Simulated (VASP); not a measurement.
# Ta2NbO2 in VASP: a series of runs, part 2 of 2

VASP 6.6.1.

## Step 3: Single point, PBE

This run uses another cell than the first one, of 20.93 Å³/atom.

The input, INCAR:

```
SYSTEM = Ta2NbO2
  PREC = Accurate
  ENCUT = 700
  EDIFF = 1E-6
  ISMEAR = 0
  SIGMA = 0.1
  LREAL = .FALSE.
  LASPH = .TRUE.
  NELM = 120
  ALGO = Normal
  ISIF = 2
  LWAVE = .FALSE.
  LCHARG = .FALSE.
  GGA = PE
  NBANDS = 34
  GGA_COMPAT = .FALSE.
```

The input, KPOINTS:

```
regular mesh
0
G
  8 8 10
  0 0 0
```

The input, POSCAR:

```
Ta2NbO2
1.0
    5.1747929146      0.0000000000      0.0000000000
    0.0000000000      5.1747929146      0.0000000000
    0.0000000000      0.0000000000      3.9075669175
Ta Nb O
2 1 2
Direct
    0.0000000000      0.5000000000      0.0000000000
    0.5000000000      0.0000000000      0.0000000000
    0.5000000000      0.5000000000      0.0000000000
    0.0000000000      0.5000000000      0.5000000000
    0.5000000000      0.0000000000      0.5000000000
```

Potentials or basis: VASP PAW PBE potentials, release 64 (Ta_sv_GW, Nb_sv, O).

Started as:

```bash
> cat potpaw_PBE.64/Ta_sv_GW/POTCAR potpaw_PBE.64/Nb_sv/POTCAR potpaw_PBE.64/O/POTCAR > POTCAR
> mpirun -np 1 vasp_std > vasp.out
```

OUTCAR:

```text
SYSTEM = Ta2NbO2
   PREC = Accurate
   ENCUT = 700
   EDIFF = 1E-6
   ISMEAR = 0
   LREAL = .FALSE.
   LASPH = .TRUE.
   NELM = 120
   ISIF = 2
   GGA = PE

 ion  position               nearest neighbor table
   1  0.000  0.500  0.000-   4 1.95   4 1.95   3 2.59   3 2.59
   2  0.500  0.000  0.000-   5 1.95   5 1.95   3 2.59   3 2.59
   3  0.500  0.500  0.000-   1 2.59   2 2.59   2 2.59   1 2.59
   4  0.000  0.500  0.500-   1 1.95   1 1.95
   5  0.500  0.000  0.500-   2 1.95   2 1.95

  LATTYP: Found a simple tetragonal cell.
[... 1092 lines left out ...]
  -------------------------------------------------------------------------------------
  Total       -0.1373068     -0.1373068      0.0747889      0.0000000     -0.0000000      0.0000000
  in kB       -2.1023758     -2.1023758      1.1451317      0.0000000     -0.0000000      0.0000000
  external PRESSURE =      -1.0198733 kB  Pullay stress =       0.0000000 kB

 VOLUME and BASIS-vectors are now :
 -----------------------------------------------------------------------------
  energy-cutoff  :      700.00
  volume of cell :      104.64
      direct lattice vectors                 reciprocal lattice vectors
     5.174792915  0.000000000  0.000000000     0.193244448  0.000000000  0.000000000
     0.000000000  5.174792915  0.000000000     0.000000000  0.193244448  0.000000000
     0.000000000  0.000000000  3.907566918     0.000000000  0.000000000  0.255913724

 POSITION                                       TOTAL-FORCE (eV/Angst)
 -----------------------------------------------------------------------------------
      0.00000      2.58740      0.00000         0.000000      0.000000      0.000000
      2.58740      0.00000      0.00000         0.000000      0.000000      0.000000
      2.58740      2.58740      0.00000         0.000000      0.000000      0.000000
      0.00000      2.58740      1.95378         0.000000      0.000000      0.000000
      2.58740      0.00000      1.95378         0.000000      0.000000      0.000000
 -----------------------------------------------------------------------------------
    total drift:                                0.000000      0.000000      0.000000

  FREE ENERGIE OF THE ION-ELECTRON SYSTEM (eV)
  ---------------------------------------------------
  free  energy   TOTEN  =       -49.3699873917 eV

  energy  without entropy=      -49.3305847695  energy(sigma->0) =      -49.35028608
```

OSZICAR:

```text
N       E                     dE             d eps       ncg     rms          rms(c)
DAV:   1     0.698825229788E+03    0.69883E+03   -0.32860E+04  6136   0.180E+03
DAV:   2     0.379390305709E+01   -0.69503E+03   -0.67175E+03  8530   0.521E+02
DAV:   3    -0.538607285569E+02   -0.57655E+02   -0.56207E+02  8262   0.158E+02
DAV:   4    -0.576875020608E+02   -0.38268E+01   -0.37855E+01 10396   0.341E+01
[... 14 lines left out ...]
DAV:  19    -0.493699999334E+02    0.45927E-03   -0.16163E-03  9506   0.146E-01    0.428E-01
DAV:  20    -0.493699991560E+02    0.77740E-06   -0.16786E-04  9414   0.547E-02    0.477E-01
DAV:  21    -0.493699910377E+02    0.81183E-05   -0.15190E-05  7860   0.138E-02    0.264E-01
DAV:  22    -0.493699875566E+02    0.34811E-05   -0.26011E-05  8284   0.156E-02    0.450E-02
DAV:  23    -0.493699873917E+02    0.16491E-06   -0.56581E-07  4108   0.473E-03
   1 F= -.49369987E+02 E0= -.49350286E+02  d E =-.394026E-01
```

stdout:

```text
POSCAR found type information on POSCAR TaNbO
 POSCAR found :  3 types and       5 ions
 scaLAPACK will be used
 LDA part: xc-table for (Slater+PW92), standard interpolation
 POSCAR, INCAR and KPOINTS ok, starting setup
 FFT: planning ... GRIDC
 FFT: planning ... GRID_SOFT
 FFT: planning ... GRID
 WAVECAR not read
 entering main loop
```

Wall time 22 min (1 thread of AMD EPYC 7R43 (Zen 3), shared host); peak memory 0.58 GiB.

Results:

```
Free energy            : -49.3700 eV
Pressure               : -0.1 GPa
Band gap on the k mesh : zero (an odd number of electrons rules out a gap without spin polarisation)
```

Stress tensor (GPa, compression positive):
```
-0.21  0.00  0.00
 0.00 -0.21  0.00
 0.00  0.00  0.11
```

Levels at points of the mesh, in eV from the Fermi level:
```csv
k point,band 21,band 22,band 23,band 24,band 25,band 26,band 27,band 28,band 29,band 30
"(0.00, 0.00, 0.00)",-3.63,-3.20,-3.13,-1.53,-1.53,-1.30,-0.71,1.33,1.33,2.58
"(0.50, 0.00, 0.00)",-3.41,-1.98,-1.43,-1.19,-0.26,-0.14,0.01,0.33,0.45,0.54
"(0.50, 0.50, 0.00)",-1.79,-1.79,-0.39,-0.07,0.02,0.48,0.78,0.82,0.82,0.87
"(0.00, 0.00, 0.50)",-4.09,-3.08,-3.04,-0.94,0.53,0.53,1.74,2.61,2.63,3.10
"(0.50, 0.00, 0.50)",-3.45,-2.11,-1.09,-0.27,-0.03,0.07,0.50,0.75,1.59,2.68
"(0.50, 0.50, 0.50)",-1.40,-1.40,-0.75,-0.15,-0.15,0.26,0.57,1.01,1.01,2.50
```

Caveat: spin-orbit coupling is left out, which moves the levels of the heavy elements.

## Step 4: Single point, PBE

The input, INCAR:

```
  PREC = Accurate
  ENCUT = 700
  EDIFF = 1E-6
  ISMEAR = 0
  SIGMA = 0.1
  LREAL = F
  LASPH = T
  NELM = 120
  ALGO = Normal
  ISIF = 2
  LWAVE = F
  LCHARG = F
  GGA = PE
  NBANDS = 62
  GGA_COMPAT = F
```

The input, KPOINTS:

```
Automatic mesh
0
Gamma
  4 4 2
```

The input, POSCAR:

```
Ta2NbO2
1.0
    4.1760500838      0.4509314633      0.1009313632
   -0.4541282207      4.1758927346      0.0893543603
   -0.1810524580     -0.1990289941      8.3661767388
Ta Nb O
4 2 4
Direct
    0.4999233628     -0.0000208678      0.0499869602
    0.4999931015      0.9999450533      0.5499926955
    0.0000977637      0.4999335012      0.0499973809
    1.0000089259      0.5001747700      0.5500323080
    0.4999339723      0.5000300331      0.8000201925
    0.4999850855      0.5000684172      0.3000278950
    0.5001021160      0.0000430464      0.2999636864
    0.5000695412      1.0000313469      0.7999810469
   -0.0000560290      0.4998684420      0.2999835132
    0.9999421601      0.4999262578      0.8000143212
```

Started as:

```bash
> cat potpaw_PBE.64/Ta_sv_GW/POTCAR potpaw_PBE.64/Nb_sv/POTCAR potpaw_PBE.64/O/POTCAR > POTCAR
> mpirun -np 1 vasp_std > vasp.out
```

It took 7.2 min on 1 thread of Intel Xeon Platinum 8488C (Sapphire Rapids), shared host; peak memory 0.44 GiB.

Results (log left out):

```
Free energy            : -111.2041 eV
Pressure               : -0.5 GPa
Largest force          : 0.006 eV/Å
Band gap on the k mesh : zero (bands 51 and 52 overlap by 0.92 eV)
```

Forces in eV/Å, atoms in the order of the input:
```
Ta   0.001  0.000  0.001
Ta   0.000  0.000  0.000
Ta  -0.002  0.000  0.001
Ta   0.001 -0.003 -0.006
Nb   0.001  0.000  0.000
Nb  -0.002 -0.002 -0.001
O   -0.002  0.000  0.003
O   -0.001 -0.001  0.001
O    0.003  0.003  0.003
O    0.001  0.001 -0.002
```

Stress tensor (GPa, compression positive):
```
-0.63  0.02  0.00
 0.02 -0.62  0.00
 0.00  0.00 -0.23
```

Levels at points of the mesh, in eV from the Fermi level:
```csv
k point,band 48,band 49,band 50,band 51,band 52,band 53,band 54,band 55
"(0.00, 0.00, 0.00)",-2.24,-1.13,-1.13,-0.57,0.29,0.65,1.08,1.08
"(0.50, 0.00, 0.00)",-0.73,-0.54,-0.37,-0.31,-0.08,-0.06,0.50,0.80
"(0.00, 0.50, 0.00)",-0.73,-0.54,-0.37,-0.31,-0.08,-0.06,0.50,0.80
"(0.50, 0.50, 0.00)",-1.64,0.58,0.58,0.64,0.96,0.96,0.97,0.97
"(0.00, 0.00, 0.50)",-2.37,-2.37,-2.37,0.10,0.10,1.73,1.73,1.94
"(0.50, 0.00, 0.50)",-0.47,-0.46,-0.46,-0.29,-0.29,0.31,0.31,0.91
"(0.00, 0.50, 0.50)",-0.47,-0.46,-0.46,-0.29,-0.29,0.31,0.31,0.91
"(0.50, 0.50, 0.50)",-0.67,-0.51,-0.51,0.61,0.61,0.61,0.61,1.71
```

Caveat: the k points lie up to 0.38 Å⁻¹ apart, too coarse for converged energies and pressures of a metal; spin-orbit coupling is left out, which moves the levels of the heavy elements.

## Step 5: Overview

```csv
cell,k mesh,gap on the mesh (eV),pressure (GPa)
"a = 4.187, b = 4.187, c = 4.203 Å, 5 atoms, atomic positions A",10 × 10 × 10,none,-0.4
"a = 5.175, b = 5.175, c = 3.908 Å, 5 atoms, atomic positions B",8 × 8 × 10,none,-0.1
"a = 4.202, b = 4.201, c = 8.371 Å, 10 atoms, atomic positions C",4 × 4 × 2,none,-0.5
```

Alike in all rows: task single point; level PBE; potentials or basis VASP PAW PBE potentials, release 64 (Ta_sv_GW, Nb_sv, O); no spin polarisation; cutoff (eV) 700; smearing gaussian 0.1 eV.

Caveats: some runs use coarse meshes; spin-orbit coupling is left out, which moves the levels of the heavy elements.

Absolute energies hang on the potentials; compare differences alone.
